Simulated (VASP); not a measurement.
# Re (Fm-3m) in VASP: notebook

The runs below take Re through single point, with LDA.

Everything below comes from runs of VASP 6.6.1. Logs are shortened: lines on timing, memory, paths and dates and some standing lists are left out, and cuts for length are marked.

### Step 1. The cell of the first run

It takes space group Fm-3m (No. 225, cubic). Conventional cell: a = 3.858 Å, b = 3.858 Å, c = 3.858 Å, α = 90.00°, β = 90.00°, γ = 90.00°. Within 3.6 Å of Re (site symmetry m-3m) lie 12 Re at 2.73 Å.

This isn't the form of Re at room conditions, which is hcp.

### Step 2. Single point, LDA

File INCAR:

```
SYSTEM = Re
  PREC = Accurate
  ENCUT = 600
  EDIFF = 1E-6
  ISMEAR = 0
  SIGMA = 0.1
  LREAL = .FALSE.
  LASPH = .TRUE.
  NELM = 120
  ALGO = Normal
  ISIF = 2
  LWAVE = .FALSE.
  LCHARG = .TRUE.
  GGA = CA
  LELF = .TRUE.
  LVHAR = .TRUE.
  NBANDS = 10
  GGA_COMPAT = .FALSE.
```

File KPOINTS:

```
Automatic mesh
0
G
  8 8 8
  0 0 0
```

File POSCAR:

```
Re
1.0
    0.0000000000      1.9290728355      1.9290728355
    1.9290728355      0.0000000000      1.9290728355
    1.9290728355      1.9290728355      0.0000000000
Re
1
Direct
    0.0000000000      0.0000000000      0.0000000000
```

Potentials or basis: VASP PAW LDA potentials, release 64 (Re).

Run with:

```bash
$ cat potpaw_LDA.64/Re/POTCAR > POTCAR
$ mpirun -np 1 vasp_std > vasp.out
```

OUTCAR:

```text
SYSTEM = Re
   PREC = Accurate
   ENCUT = 600
   EDIFF = 1E-6
   ISMEAR = 0
   LREAL = .FALSE.
   LASPH = .TRUE.
   NELM = 120
   ISIF = 2
   GGA = CA

 ion  position               nearest neighbor table
   1  0.000  0.000  0.000-

  LATTYP: Found a face centered cubic cell.
 ALAT       =     3.8581456710

  Lattice vectors:

 A1 = (   0.0000000000,   1.9290728355,   1.9290728355)
 A2 = (   1.9290728355,   0.0000000000,   1.9290728355)
 A3 = (   1.9290728355,   1.9290728355,   0.0000000000)

Analysis of symmetry for initial positions (statically):
=====================================================================
 Subroutine PRICEL returns:
 Original cell was already a primitive cell.

 Routine SETGRP: Setting up the symmetry group for a
 face centered cubic supercell.

 Subroutine GETGRP returns: Found 48 space group operations
 (whereof 48 operations were pure point group operations)
 out of a pool of 48 trial point group operations.

The static configuration has the point symmetry O_h .

Analysis of symmetry for dynamics (positions and initial velocities):
=====================================================================
 Subroutine PRICEL returns:
 Original cell was already a primitive cell.

 Routine SETGRP: Setting up the symmetry group for a
 face centered cubic supercell.

 Subroutine GETGRP returns: Found 48 space group operations
 (whereof 48 operations were pure point group operations)
 out of a pool of 48 trial point group operations.

The dynamic configuration has the point symmetry O_h .

 Subroutine INISYM returns: Found 48 space group operations
 (whereof 48 operations are pure point group operations),
 and found     1 'primitive' translations

----------------------------------------------------------------------------------------

                                     Primitive cell

  volume of cell :      14.3574

  direct lattice vectors                    reciprocal lattice vectors
     0.000000000  1.929072835  1.929072835    -0.259191872  0.259191872  0.259191872
     1.929072835  0.000000000  1.929072835     0.259191872 -0.259191872  0.259191872
     1.929072835  1.929072835  0.000000000     0.259191872  0.259191872 -0.259191872

  length of vectors
     2.728120967  2.728120967  2.728120967     0.448933492  0.448933492  0.448933492

  position of ions in fractional coordinates (direct lattice)
     0.000000000  0.000000000  0.000000000

  ion indices of the primitive-cell ions
   primitive index   ion index
                 1           1

----------------------------------------------------------------------------------------

 KPOINTS: Automatic mesh

Automatic generation of k-mesh.
 Grid dimensions read from file:
 generate k-points for:    8    8    8

 Generating k-lattice:

  Cartesian coordinates                     Fractional coordinates (reciprocal lattice)
    -0.032398984  0.032398984  0.032398984     0.125000000  0.000000000  0.000000000
     0.032398984 -0.032398984  0.032398984     0.000000000  0.125000000  0.000000000
     0.032398984  0.032398984 -0.032398984     0.000000000  0.000000000  0.125000000

  Length of vectors
     0.056116686  0.056116686  0.056116686

  Shift w.r.t. Gamma in fractional coordinates (k-lattice)
     0.000000000  0.000000000  0.000000000

 Subroutine IBZKPT returns following result:
 ===========================================

 Found     29 irreducible k-points:

 Following reciprocal coordinates:
            Coordinates               Weight
  0.000000  0.000000  0.000000      1.000000
  0.125000  0.000000  0.000000      8.000000
  0.250000  0.000000  0.000000      8.000000
  0.375000  0.000000  0.000000      8.000000
  0.500000  0.000000  0.000000      4.000000
  0.125000  0.125000  0.000000      6.000000
[... 16 lines left out ...]
  0.500000  0.250000  0.125000     48.000000
 -0.375000  0.250000  0.125000     24.000000
 [... further k-points ...]
   k-points           NKPTS =     29   k-points in BZ     NKDIM =     29   number of bands    NBANDS=     10
   number of dos      NEDOS =    301   number of ions     NIONS =      1
   total plane-waves  NPLWV =  13824
   dimension x,y,z NGX =    24 NGY =   24 NGZ =   24
   dimension x,y,z NGXF=    48 NGYF=   48 NGZF=   48
   ions per type =               1
   NGX,Y,Z   is equivalent  to a cutoff of  14.63, 14.63, 14.63 a.u.
   NGXF,Y,Z  is equivalent  to a cutoff of  29.25, 29.25, 29.25 a.u.
 SYSTEM =  Re
   PREC   = accura    normal or accurate (medium, high low for compatibility)
   ISTART =      0    job   : 0-new  1-cont  2-samecut
   ICHARG =      2    charge: 1-file 2-atom 10-const
   ISPIN  =      1    spin polarized calculation?
   LNONCOLLINEAR =      F non collinear calculations
   LSORBIT =      F    spin-orbit coupling
   LASPH  =      T    aspherical Exc in radial PAW
   ENCUT  =  600.0 eV  44.10 Ry    6.64 a.u.   5.45  5.45  5.45*2*pi/ulx,y,z
   NELM   =    120;   NELMIN=  2; NELMDL= -5     # of ELM steps
   EDIFF  = 0.1E-05   stopping-criterion for ELM
   LREAL  =      F    real-space projection
   EDIFFG = 0.1E-04   stopping-criterion for IOM
   NSW    =      0    number of steps for IOM
   IBRION =     -1    ionic relax: 0-MD 1-quasi-New 2-CG
   NFREE  =      0    steps in history (QN), initial steepest desc. (CG)
   ISIF   =      2    stress and relaxation
   ISYM   =      2    0-nonsym 1-usesym 2-fastsym
   POTIM  = 0.5000    time-step for ionic-motion
   TEBEG  =    0.0;   TEEND  =   0.0 temperature during run
   PSTRESS=    0.0 pullay stress
   NELECT =       7.0000    total number of electrons
   NUPDOWN=      -1.0000    fix difference up-down
   EMIN   =  10.00;   EMAX   =-10.00  energy-range for DOS
   EFERMI =   0.00;   METHOD = LEGACY
   ISMEAR =     0;   SIGMA  =   0.10  broadening in eV -4-tet -1-fermi 0-gaus
   EFERMI_NEDOS =   21; number of points for ismear=-14 and -15
   IALGO  =     38    algorithm
   IMIX   =      4    mixing-type and parameters
     AMIX     =   0.40;   BMIX     =  1.00
     AMIX_MAG =   1.60;   BMIX_MAG =  1.00
  volume/ion in A,a.u.               =      14.36        96.89
  Fermi-wavevector in a.u.,A,eV,Ry     =   1.288493  2.434900 22.588602  1.660215
  Thomas-Fermi vector in A             =   2.420444
   LORBIT       =      0    0 simple, 1 ext, 2 COOP (PROOUT), +10 PAW based schemes
   GGA     = CA    functional components
   LHFCALC =     F    Hartree Fock is set to
   AEXX    =    0.0000 exact exchange contribution
   IVDW    =     0    specifies the selected vdW correction
   LEPSILON=     F    determine dielectric tensor
   LRPA    =     F    only Hartree local field effects (RPA)
 non-spin polarized calculation
 Gauss-broadening in eV      SIGMA  =   0.10
  energy-cutoff  :      600.00
  volume of cell :       14.36
 maximum number of plane-waves:       531
 NGX is ok and might be reduce to    24

 number of electron       7.0000000 magnetization

 Free energy of the ion-electron system (eV)
  ---------------------------------------------------
  ext. energy  EPLUGINS =         0.00000000
  ---------------------------------------------------
  free energy    TOTEN  =       -13.67708388 eV

  energy without entropy =      -13.67197738  energy(sigma->0) =      -13.67453063

 E-fermi :   8.6126     XC(G=0): -13.9726

 val. band max:        8.3272771491   @ k =  -0.3750   0.5000   0.1250
 cond. band min:       8.6248138850   @ k =  -0.1250   0.1250   0.0000
 fundamental gap:      0.2975367359
 Fermi energy:         8.6126139658

 k-point     1 :       0.0000    0.0000    0.0000
  band No.  band energies     occupation
      1      -1.8031      2.00000
      2       6.4296      2.00000
      3       6.4296      2.00000
      4       6.4296      2.00000
      5       9.7418      0.00000
      6       9.7418      0.00000
      7      22.3995      0.00000
      8      28.1781      0.00000
      9      28.1781      0.00000
     10      28.1781      0.00000

 k-point     2 :       0.1250    0.0000    0.0000
  band No.  band energies     occupation
      1      -1.0798      2.00000
      2       5.9885      2.00000
      3       6.7392      2.00000
      4       6.7393      2.00000
      5       9.5214      0.00000
      6       9.5214      0.00000
      7      23.7188      0.00000
      8      25.7465      0.00000
      9      29.5223      0.00000
     10      29.5223      0.00000

 k-point     3 :       0.2500    0.0000    0.0000
  band No.  band energies     occupation
      1       0.5400      2.00000
      2       5.6248      2.00000
      3       6.9162      2.00000
      4       6.9162      2.00000
      5       9.8899      0.00000
      6       9.8899      0.00000
      7      22.5045      0.00000
      8      26.4715      0.00000
      9      32.9920      0.00000
     10      33.0111      0.00000

 k-point     4 :       0.3750    0.0000    0.0000
  band No.  band energies     occupation
      1       1.3574      2.00000
      2       6.4547      2.00000
      3       6.4547      2.00000
      4       7.1673      2.00000
      5      11.4581      0.00000
      6      11.4581      0.00000
      7      20.2900      0.00000
      8      23.7415      0.00000
      9      30.8939      0.00000
     10      30.8939      0.00000
[... 222 lines left out ...]
 k-point    22 :       0.3750    0.2500    0.1250
  band No.  band energies     occupation
      1       2.0178      2.00000
      2       4.3603      2.00000
      3       6.1238      2.00000
      4       8.7723      0.02389
      5       8.8369      0.00151
      6      12.1094      0.00000
      7      24.0684      0.00000
      8      27.6774      0.00000
      9      27.9291      0.00000
     10      29.2351      0.00000

 k-point    23 :       0.5000    0.2500    0.1250
  band No.  band energies     occupation
      1       3.0015      2.00000
      2       4.8140      2.00000
      3       5.4176      2.00000
      4       8.2374      2.00000
      5      10.9122      0.00000
      6      14.2703      0.00000
      7      20.7248      0.00000
      8      25.7620      0.00000
      9      26.1766      0.00000
     10      31.2840      0.00000

 k-point    24 :      -0.3750    0.2500    0.1250
  band No.  band energies     occupation
      1       3.0725      2.00000
      2       4.5182      2.00000
      3       6.4988      2.00000
      4       7.8625      2.00000
      5      11.9235      0.00000
      6      16.0459      0.00000
      7      17.7210      0.00000
      8      25.2219      0.00000
      9      26.4224      0.00000
     10      29.0495      0.00000

 [... further k-points ...]

------------------------ aborting loop because EDIFF is reached ----------------------------------------

  FORCE on cell =-STRESS in cart. coord.  units (eV):
  Direction    XX          YY          ZZ          XY          YZ          ZX
  --------------------------------------------------------------------------------------
  -------------------------------------------------------------------------------------
  Total        0.1583888      0.1583888      0.1583888     -0.0000000     -0.0000000      0.0000000
  in kB       17.6749906     17.6749906     17.6749906     -0.0000000     -0.0000000      0.0000000
  external PRESSURE =      17.6749906 kB  Pullay stress =       0.0000000 kB

 VOLUME and BASIS-vectors are now :
 -----------------------------------------------------------------------------
  energy-cutoff  :      600.00
  volume of cell :       14.36
      direct lattice vectors                 reciprocal lattice vectors
     0.000000000  1.929072835  1.929072835    -0.259191872  0.259191872  0.259191872
     1.929072835  0.000000000  1.929072835     0.259191872 -0.259191872  0.259191872
     1.929072835  1.929072835  0.000000000     0.259191872  0.259191872 -0.259191872

 POSITION                                       TOTAL-FORCE (eV/Angst)
 -----------------------------------------------------------------------------------
      0.00000      0.00000      0.00000         0.000000      0.000000      0.000000
 -----------------------------------------------------------------------------------
    total drift:                               -0.000000      0.000000      0.000000

  FREE ENERGIE OF THE ION-ELECTRON SYSTEM (eV)
  ---------------------------------------------------
  free  energy   TOTEN  =       -13.6770838773 eV

  energy  without entropy=      -13.6719773783  energy(sigma->0) =      -13.67453063
```

Run time: 5.9 s. Hardware: 1 thread of Intel Xeon 8481C, shared host; peak memory 0.13 GiB.

Results:

```yaml
Free_energy: -13.6771 eV
Pressure: 1.8 GPa
Band_gap_on_the_k_mesh: zero (an odd number of electrons rules out a gap without spin polarisation)
```

Caveat: spin-orbit coupling is left out, which moves the levels of the heavy elements.

### Step 3. Single point, LDA

File INCAR:

```
PREC = Accurate
ENCUT = 600
EDIFF = 1E-6
ISMEAR = 0
SIGMA = 0.1
LREAL = F
LASPH = T
NELM = 120
ALGO = Normal
ISIF = 2
LWAVE = F
LCHARG = F
NBANDS = 10
GGA_COMPAT = F
```

File KPOINTS:

```
regular mesh
0
Gamma
  14 14 14
```

File POSCAR:

```
Re
1.0
    0.0000000000      1.9297184811      1.9297184811
    1.9297184811      0.0000000000      1.9297184811
    1.9297184811      1.9297184811      0.0000000000
Re
1
Direct
    0.0000000000      0.0000000000      0.0000000000
```

Potentials or basis: VASP PAW LDA potentials, release 64 (Re).

Run with:

```bash
$ cat potpaw_LDA.64/Re/POTCAR > POTCAR
$ mpirun -np 1 vasp_std > vasp.out
```

It took 10 s on 1 thread of Intel Xeon 8481C, shared host; peak memory 0.14 GiB.

It converged, with:

| Property | Result |
| --- | --- |
| Free energy | -13.6922 eV |
| Pressure | 1.6 GPa |
| Band gap on the k mesh | zero (an odd number of electrons rules out a gap without spin polarisation) |

Levels at points of the mesh, in eV from the Fermi level:
| k point | band 2 | band 3 | band 4 | band 5 | band 6 | band 7 |
| --- | --- | --- | --- | --- | --- | --- |
| (0.00, 0.00, 0.00) | -1.99 | -1.99 | -1.99 | 1.30 | 1.30 | 13.99 |
| (0.50, 0.00, 0.00) | -2.22 | -2.22 | 0.40 | 3.97 | 3.97 | 10.36 |
| (0.50, 0.50, 0.00) | -6.16 | 3.04 | 3.91 | 4.76 | 4.76 | 12.54 |

Caveat: spin-orbit coupling is left out, which moves the levels of the heavy elements.

### Step 4. Single point, LDA

This run uses another cell than the first one, of 14.39 Å³/atom.

File INCAR:

```
  PREC = Accurate
  ENCUT = 600
  EDIFF = 1E-6
  ISMEAR = -1
  SIGMA = 0.15
  LREAL = F
  LASPH = T
  NELM = 120
  ALGO = Normal
  ISIF = 2
  LWAVE = F
  LCHARG = F
  NBANDS = 10
  GGA_COMPAT = F
```

File KPOINTS:

```
Automatic mesh
0
Gamma
  16 16 16
```

File POSCAR:

```
Re
1.0
    0.0000000000      1.9306938083      1.9306938083
    1.9306938083      0.0000000000      1.9306938083
    1.9306938083      1.9306938083      0.0000000000
Re
1
Direct
    0.0000000000      0.0000000000      0.0000000000
```

Potentials or basis: VASP PAW LDA potentials, release 64 (Re).

Run with:

```bash
$ cat potpaw_LDA.64/Re/POTCAR > POTCAR
$ mpirun -np 1 vasp_std > vasp.out
```

OUTCAR:

```text
PREC = Accurate
   ENCUT = 600
   EDIFF = 1E-6
   ISMEAR = -1
   LREAL = F
   LASPH = T
   NELM = 120
   ISIF = 2

 ion  position               nearest neighbor table
   1  0.000  0.000  0.000-

  LATTYP: Found a face centered cubic cell.
 ALAT       =     3.8613876166

  Lattice vectors:

 A1 = (   0.0000000000,   1.9306938083,   1.9306938083)
 A2 = (   1.9306938083,   0.0000000000,   1.9306938083)
 A3 = (   1.9306938083,   1.9306938083,   0.0000000000)

[... 488 lines left out ...]
      9      28.4515      0.00000
     10      29.3079      0.00000

 [... further k-points ...]

------------------------ aborting loop because EDIFF is reached ----------------------------------------

  FORCE on cell =-STRESS in cart. coord.  units (eV):
  Direction    XX          YY          ZZ          XY          YZ          ZX
  --------------------------------------------------------------------------------------
  -------------------------------------------------------------------------------------
  Total        0.1448275      0.1448275      0.1448275     -0.0000000      0.0000000      0.0000000
  in kB       16.1209753     16.1209753     16.1209753     -0.0000000      0.0000000      0.0000000
  external PRESSURE =      16.1209753 kB  Pullay stress =       0.0000000 kB

 VOLUME and BASIS-vectors are now :
 -----------------------------------------------------------------------------
  energy-cutoff  :      600.00
  volume of cell :       14.39
      direct lattice vectors                 reciprocal lattice vectors
     0.000000000  1.930693808  1.930693808    -0.258974260  0.258974260  0.258974260
     1.930693808  0.000000000  1.930693808     0.258974260 -0.258974260  0.258974260
     1.930693808  1.930693808  0.000000000     0.258974260  0.258974260 -0.258974260

 POSITION                                       TOTAL-FORCE (eV/Angst)
 -----------------------------------------------------------------------------------
      0.00000      0.00000      0.00000         0.000000      0.000000      0.000000
 -----------------------------------------------------------------------------------
    total drift:                               -0.000000      0.000000      0.000000

  FREE ENERGIE OF THE ION-ELECTRON SYSTEM (eV)
  ---------------------------------------------------
  free  energy   TOTEN  =       -13.7281657709 eV

  energy  without entropy=      -13.6682993259  energy(sigma->0) =      -13.69823255
```

OSZICAR:

```text
N       E                     dE             d eps       ncg     rms          rms(c)
DAV:   1     0.194169371711E+02    0.19417E+02   -0.35998E+03  3506   0.721E+02
DAV:   2    -0.126906481168E+02   -0.32108E+02   -0.27580E+02  3740   0.158E+02
DAV:   3    -0.144392765243E+02   -0.17486E+01   -0.16569E+01  4552   0.618E+01
DAV:   4    -0.144475024085E+02   -0.82259E-02   -0.82198E-02  4590   0.242E+00
DAV:   5    -0.144475076662E+02   -0.52578E-05   -0.52586E-05  3888   0.502E-02    0.313E+01
DAV:   6    -0.139143154978E+02    0.53319E+00   -0.43132E-01  4620   0.102E+01    0.135E+01
DAV:   7    -0.137337561195E+02    0.18056E+00   -0.32874E-01  4622   0.839E+00    0.290E-01
DAV:   8    -0.137287234806E+02    0.50326E-02   -0.19844E-03  4096   0.291E-01    0.124E-01
DAV:   9    -0.137281630286E+02    0.56045E-03   -0.26512E-04  3912   0.107E-01    0.304E-02
DAV:  10    -0.137281658400E+02   -0.28114E-05   -0.11954E-05  4088   0.235E-02    0.803E-03
DAV:  11    -0.137281657709E+02    0.69086E-07   -0.88669E-08  1934   0.605E-03
   1 F= -.13728166E+02 E0= -.13698233E+02  d E =-.598664E-01
```

It took 19 s on 1 thread of Intel Xeon 8481C, shared host; peak memory 0.15 GiB.

Results:

| Item | Value |
| --- | --- |
| Free energy | -13.7282 eV |
| Pressure | 1.6 GPa |
| Band gap on the k mesh | zero (an odd number of electrons rules out a gap without spin polarisation) |

Levels at points of the mesh, in eV from the Fermi level:
| k point | band 2 | band 3 | band 4 | band 5 | band 6 | band 7 |
| --- | --- | --- | --- | --- | --- | --- |
| (0.00, 0.00, 0.00) | -1.99 | -1.99 | -1.99 | 1.30 | 1.30 | 14.00 |
| (0.50, 0.00, 0.00) | -2.21 | -2.21 | 0.40 | 3.96 | 3.96 | 10.34 |
| (0.50, 0.50, 0.00) | -6.14 | 3.04 | 3.90 | 4.75 | 4.75 | 12.54 |

Caveat: spin-orbit coupling is left out, which moves the levels of the heavy elements.

### Step 5. Overview

| cell | k mesh | smearing | gap on the mesh (eV) | pressure (GPa) |
| --- | --- | --- | --- | --- |
| a = 2.728 Å, angles 60.0°, 1 atom | 8 × 8 × 8 | gaussian 0.1 eV | none | 1.8 |
| a = 2.729 Å, angles 60.0°, 1 atom | 14 × 14 × 14 | gaussian 0.1 eV | none | 1.6 |
| a = 2.730 Å, angles 60.0°, 1 atom | 16 × 16 × 16 | fermi-dirac 0.15 eV | none | 1.6 |

Alike in all rows: task single point; level LDA; potentials or basis VASP PAW LDA potentials, release 64 (Re); no spin polarisation; cutoff (eV) 600.

Caveats: spin-orbit coupling is left out, which moves the levels of the heavy elements.

Total energies depend on the potentials used, so only differences within one code and one set of settings carry meaning.

The gap in the log of VASP goes by the Fermi energy; the results here count the filled bands.